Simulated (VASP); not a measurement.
# In (Pm-3m) in VASP: single point with PBE

Aim: the single point of In with PBE.

All numbers are computed with VASP 6.6.1; they aren't measurements. Logs are shortened: lines on timing, memory, paths and dates and some standing lists are left out, and cuts for length are marked.

## Step 1: The cell of the first run

Symmetry: Pm-3m, No. 221, cubic system. Conventional cell: a = 3.091 Å, b = 3.091 Å, c = 3.091 Å, α = 90.00°, β = 90.00°, γ = 90.00°. Within 4.1 Å of In (site symmetry m-3m) lie 6 In at 3.09 Å.

This isn't the form of In at room conditions, which is tetragonal.

## Step 2: Single point, PBE, non-collinear spin, zero start, spin-orbit coupling

INCAR reads:

```
ALGO = Normal
EDIFF = 1E-6
ENCUT = 500
GGA = PE
GGA_COMPAT = False
ISIF = 2
ISMEAR = -1
LASPH = True
LCHARG = False
LORBIT = 11
LORBMOM = True
LREAL = False
LSORBIT = True
LWAVE = False
MAGMOM = 0 0 0
NBANDS = 24
NELM = 200
PREC = Accurate
SIGMA = 0.1
```

KPOINTS reads:

```
k-points
0
Gamma
  10 10 10
```

POSCAR reads:

```
In
1.0
    3.0909441833      0.0000000000      0.0000000000
    0.0000000000      3.0909441833      0.0000000000
    0.0000000000      0.0000000000      3.0909441833
In
1
Direct
    0.0000000000      0.0000000000      0.0000000000
```

Potentials or basis: VASP PAW PBE potentials, release 64 (In_d).

Command:

```
cat potpaw_PBE.64/In_d/POTCAR > POTCAR
mpirun -np 1 vasp_ncl > vasp.out
```

OUTCAR:

```text
EDIFF = 1E-6
   ENCUT = 500
   GGA = PE
   ISIF = 2
   ISMEAR = -1
   LASPH = True
   LORBIT = 11
   LREAL = False
   LSORBIT = True
   NELM = 200
   PREC = Accurate

 ion  position               nearest neighbor table
   1  0.000  0.000  0.000-

  LATTYP: Found a simple cubic cell.
 ALAT       =     3.0909441833

  Lattice vectors:

 A1 = (   3.0909441833,   0.0000000000,   0.0000000000)
 A2 = (   0.0000000000,   3.0909441833,   0.0000000000)
 A3 = (   0.0000000000,   0.0000000000,   3.0909441833)

Analysis of symmetry for initial positions (statically):
=====================================================================
 Subroutine PRICEL returns:
 Original cell was already a primitive cell.

 Routine SETGRP: Setting up the symmetry group for a
 simple cubic supercell.

 Subroutine GETGRP returns: Found 48 space group operations
 (whereof 48 operations were pure point group operations)
 out of a pool of 48 trial point group operations.

The static configuration has the point symmetry O_h .

Analysis of symmetry for dynamics (positions and initial velocities):
=====================================================================
 Subroutine PRICEL returns:
 Original cell was already a primitive cell.

 Routine SETGRP: Setting up the symmetry group for a
 simple cubic supercell.

 Subroutine GETGRP returns: Found 48 space group operations
 (whereof 48 operations were pure point group operations)
 out of a pool of 48 trial point group operations.

The dynamic configuration has the point symmetry O_h .

Analysis of structural, dynamic, and magnetic symmetry:
=====================================================================
 Subroutine PRICEL returns:
 Original cell was already a primitive cell.

 Routine SETGRP: Setting up the symmetry group for a
 simple cubic supercell.

 Subroutine GETGRP returns: Found 48 space group operations
 (whereof 48 operations were pure point group operations)
 out of a pool of 48 trial point group operations.

The overall configuration has the point symmetry O_h .

 Subroutine INISYM returns: Found 48 space group operations
 (whereof 48 operations are pure point group operations),
 and found     1 'primitive' translations

----------------------------------------------------------------------------------------

                                     Primitive cell

  volume of cell :      29.5307

  direct lattice vectors                    reciprocal lattice vectors
     3.090944183  0.000000000  0.000000000     0.323525739  0.000000000  0.000000000
     0.000000000  3.090944183  0.000000000     0.000000000  0.323525739  0.000000000
     0.000000000  0.000000000  3.090944183     0.000000000  0.000000000  0.323525739

  length of vectors
     3.090944183  3.090944183  3.090944183     0.323525739  0.323525739  0.323525739

  position of ions in fractional coordinates (direct lattice)
     0.000000000  0.000000000  0.000000000

  ion indices of the primitive-cell ions
   primitive index   ion index
                 1           1

----------------------------------------------------------------------------------------

 KPOINTS: k-points

Automatic generation of k-mesh.
 Grid dimensions read from file:
 generate k-points for:   10   10   10

 Generating k-lattice:

  Cartesian coordinates                     Fractional coordinates (reciprocal lattice)
     0.032352574  0.000000000  0.000000000     0.100000000  0.000000000  0.000000000
     0.000000000  0.032352574  0.000000000     0.000000000  0.100000000  0.000000000
     0.000000000  0.000000000  0.032352574     0.000000000  0.000000000  0.100000000

  Length of vectors
     0.032352574  0.032352574  0.032352574

  Shift w.r.t. Gamma in fractional coordinates (k-lattice)
     0.000000000  0.000000000  0.000000000

 Subroutine IBZKPT returns following result:
 ===========================================

[... 42 lines left out ...]
   LNONCOLLINEAR =      T non collinear calculations
   LSORBIT =      T    spin-orbit coupling
   LASPH  =      T    aspherical Exc in radial PAW
   ENCUT  =  500.0 eV  36.75 Ry    6.06 a.u.   5.64  5.64  5.64*2*pi/ulx,y,z
   NELM   =    200;   NELMIN=  2; NELMDL= -5     # of ELM steps
   EDIFF  = 0.1E-05   stopping-criterion for ELM
   LREAL  =      F    real-space projection
   EDIFFG = 0.1E-04   stopping-criterion for IOM
   NSW    =      0    number of steps for IOM
   IBRION =     -1    ionic relax: 0-MD 1-quasi-New 2-CG
   NFREE  =      0    steps in history (QN), initial steepest desc. (CG)
   ISIF   =      2    stress and relaxation
   ISYM   =      2    0-nonsym 1-usesym 2-fastsym
   POTIM  = 0.5000    time-step for ionic-motion
   TEBEG  =    0.0;   TEEND  =   0.0 temperature during run
   PSTRESS=    0.0 pullay stress
   NELECT =      13.0000    total number of electrons
   NUPDOWN=      -1.0000    fix difference up-down
   EMIN   =  10.00;   EMAX   =-10.00  energy-range for DOS
   EFERMI =   0.00;   METHOD = LEGACY
   ISMEAR =    -1;   SIGMA  =   0.10  broadening in eV -4-tet -1-fermi 0-gaus
   EFERMI_NEDOS =   21; number of points for ismear=-14 and -15
   IALGO  =     38    algorithm
   IMIX   =      4    mixing-type and parameters
     AMIX     =   0.40;   BMIX     =  1.00
     AMIX_MAG =   1.60;   BMIX_MAG =  1.00
  volume/ion in A,a.u.               =      29.53       199.28
  Fermi-wavevector in a.u.,A,eV,Ry     =   1.245369  2.353407 21.101880  1.550944
  Thomas-Fermi vector in A             =   2.379594
   LORBIT       =     11    0 simple, 1 ext, 2 COOP (PROOUT), +10 PAW based schemes
   GGA     = PE    functional components
   LHFCALC =     F    Hartree Fock is set to
   AEXX    =    0.0000 exact exchange contribution
   IVDW    =     0    specifies the selected vdW correction
   LEPSILON=     F    determine dielectric tensor
   LRPA    =     F    only Hartree local field effects (RPA)
  energy-cutoff  :      500.00
  volume of cell :       29.53
 maximum number of plane-waves:      1536
 NGX is ok and might be reduce to    24

 number of electron      12.9999985 magnetization      -0.0000000     -0.0000000     -0.0000000

 number of electron      12.9999985 magnetization       0.0000000      0.0000000      0.0000000

 Free energy of the ion-electron system (eV)
  ---------------------------------------------------
  ext. energy  EPLUGINS =         0.00000000
  ---------------------------------------------------
  free energy    TOTEN  =        -2.51603149 eV

  energy without entropy =       -2.49908331  energy(sigma->0) =       -2.50755740

 E-fermi :   6.0946     XC(G=0):  -9.6073

 val. band max:        6.0877402401   @ k =   0.4000   0.4000   0.1000
 cond. band min:       6.1773840672   @ k =   0.3000   0.0000   0.0000
 fundamental gap:      0.0896438272
 Fermi energy:         6.0946126641

 k-point     1 :       0.0000    0.0000    0.0000
  band No.  band energies     occupation
      1      -9.0739      1.00000
      2      -9.0739      1.00000
      3      -9.0739      1.00000
      4      -9.0739      1.00000
      5      -8.1218      1.00000
      6      -8.1218      1.00000
[... 637 lines left out ...]
     23      20.5878      0.00000
     24      20.5878      0.00000

 [... further k-points ...]

------------------------ aborting loop because EDIFF is reached ----------------------------------------

  FORCE on cell =-STRESS in cart. coord.  units (eV):
  Direction    XX          YY          ZZ          XY          YZ          ZX
  --------------------------------------------------------------------------------------
  -------------------------------------------------------------------------------------
  Total       -0.0150674     -0.0150674     -0.0150674      0.0000000      0.0000000     -0.0000000
  in kB       -0.8174748     -0.8174748     -0.8174748      0.0000000      0.0000000     -0.0000000
  external PRESSURE =      -0.8174748 kB  Pullay stress =       0.0000000 kB

 VOLUME and BASIS-vectors are now :
 -----------------------------------------------------------------------------
  energy-cutoff  :      500.00
  volume of cell :       29.53
      direct lattice vectors                 reciprocal lattice vectors
     3.090944183  0.000000000  0.000000000     0.323525739  0.000000000  0.000000000
     0.000000000  3.090944183  0.000000000     0.000000000  0.323525739  0.000000000
     0.000000000  0.000000000  3.090944183     0.000000000  0.000000000  0.323525739

 POSITION                                       TOTAL-FORCE (eV/Angst)
 -----------------------------------------------------------------------------------
      0.00000      0.00000      0.00000         0.000000      0.000000      0.000000
 -----------------------------------------------------------------------------------
    total drift:                                0.000000     -0.000000      0.000000

  FREE ENERGIE OF THE ION-ELECTRON SYSTEM (eV)
  ---------------------------------------------------
  free  energy   TOTEN  =        -2.5160314881 eV

  energy  without entropy=       -2.4990833051  energy(sigma->0) =       -2.50755740

 orbital moment (x)

 # of ion     p       d       tot
 ----------------------------------------
  1         0.000  -0.000  -0.000
 ----------------------------------------
            0.000  -0.000  -0.000

 orbital moment (y)

 # of ion     p       d       tot
 ----------------------------------------
  1         0.000  -0.000  -0.000
 ----------------------------------------
            0.000  -0.000  -0.000

 orbital moment (z)

 # of ion     p       d       tot
 ----------------------------------------
  1         0.000   0.000   0.000
 ----------------------------------------
            0.000   0.000   0.000

 Spin-Orbit-Coupling matrix elements

 Ion:    1  E_soc:     -0.0725225
 l=   1
     0.0000000    -0.0056664    -0.0056664
    -0.0056664     0.0000000    -0.0056664
    -0.0056664    -0.0056664     0.0000000
 l=   2
     0.0000000    -0.0012918     0.0000000    -0.0012918    -0.0051289
    -0.0012918     0.0000000    -0.0038466    -0.0012918    -0.0012822
     0.0000000    -0.0038466     0.0000000    -0.0038466     0.0000000
    -0.0012918    -0.0012918    -0.0038466     0.0000000    -0.0012822
    -0.0051289    -0.0012822     0.0000000    -0.0012822     0.0000000
 l=   3
     0.0000000     0.0000000     0.0000000     0.0000000     0.0000000     0.0000000     0.0000000
     0.0000000     0.0000000     0.0000000     0.0000000     0.0000000     0.0000000     0.0000000
     0.0000000     0.0000000     0.0000000     0.0000000     0.0000000     0.0000000     0.0000000
     0.0000000     0.0000000     0.0000000     0.0000000     0.0000000     0.0000000     0.0000000
     0.0000000     0.0000000     0.0000000     0.0000000     0.0000000     0.0000000     0.0000000
     0.0000000     0.0000000     0.0000000     0.0000000     0.0000000     0.0000000     0.0000000
     0.0000000     0.0000000     0.0000000     0.0000000     0.0000000     0.0000000     0.0000000

 total charge

# of ion       s       p       d       tot
------------------------------------------
    1        0.983   0.532   9.838  11.352

 magnetization (x)

# of ion       s       p       d       tot
------------------------------------------
    1       -0.000  -0.000  -0.000  -0.000

 magnetization (y)

# of ion       s       p       d       tot
------------------------------------------
    1       -0.000   0.000  -0.000  -0.000

 magnetization (z)

# of ion       s       p       d       tot
------------------------------------------
    1        0.000  -0.000  -0.000  -0.000
```

Wall time 48 s (1 thread of Intel Xeon (Emerald Rapids), shared host); peak memory 0.22 GiB.

What came out:

- Free energy: -2.5160 eV
- Pressure: -0.1 GPa
- Net moment: 0.00 μB per cell
- Valence electrons inside the program's atomic spheres: In 11.35

Moments on the atoms (μB; x, y, z):
```
In  0.00 0.00 0.00
```
